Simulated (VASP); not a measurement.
Write the native input for VASP 6.6.1 that does the following.

* Task: single point
* Functional: PBE
* Potentials or basis: VASP PAW PBE potentials, release 64 (Ir)
* Cutoff: 400 eV
* k mesh: 15 × 15 × 1
* Occupations: gaussian, width 0.1 eV
* Spin: no spin polarisation
* Dipole correction: yes
* Further INCAR settings: ALGO = Normal; EDIFF = 1e-06; NBANDS = 30; NELMDL = -8

The structure of Ir lies in POSCAR:

```
Ir
1.0
    2.7369673410      0.0000000000      0.0000000000
   -1.3684836705      2.3702832466      0.0000000000
    0.0000000000      0.0000000000     15.9388979041
Ir
5
Direct
    0.6666666667      0.3333333333      0.2195885827
    0.3333333333      0.6666666667      0.3597942913
    0.0000000000      0.0000000000      0.5000000000
    0.6666666667      0.3333333333      0.6402057087
    0.3333333333      0.6666666667      0.7804114173
```

The input as run:

INCAR

```
PREC = Accurate
ENCUT = 400
EDIFF = 1E-6
ISMEAR = 0
SIGMA = 0.1
LREAL = False
LASPH = True
NELM = 120
ALGO = Normal
ISIF = 2
LWAVE = False
LCHARG = False
LDIPOL = True
IDIPOL = 3
DIPOL = 0.5 0.5 0.500
GGA = PE
NBANDS = 30
GGA_COMPAT = False
NELMDL = -8
```

KPOINTS

```
regular mesh
0
Gamma
  15 15 1
```

Potentials or basis: VASP PAW PBE potentials, release 64 (Ir).

The run is started by

```bash
$ cat potpaw_PBE.64/Ir/POTCAR > POTCAR
$ mpirun -np 1 vasp_std > vasp.out
```

Results of the run:

```yaml
Largest_force: 0.451 eV/Å
Band_gap_on_the_k_mesh: zero (an odd number of electrons rules out a gap without spin polarisation)
```

Caveat: spin-orbit coupling is left out, which moves the levels of the heavy elements.

Wall time 120 s on 1 thread of Intel Xeon 8481C, on a shared host, peak memory 0.2 GiB.
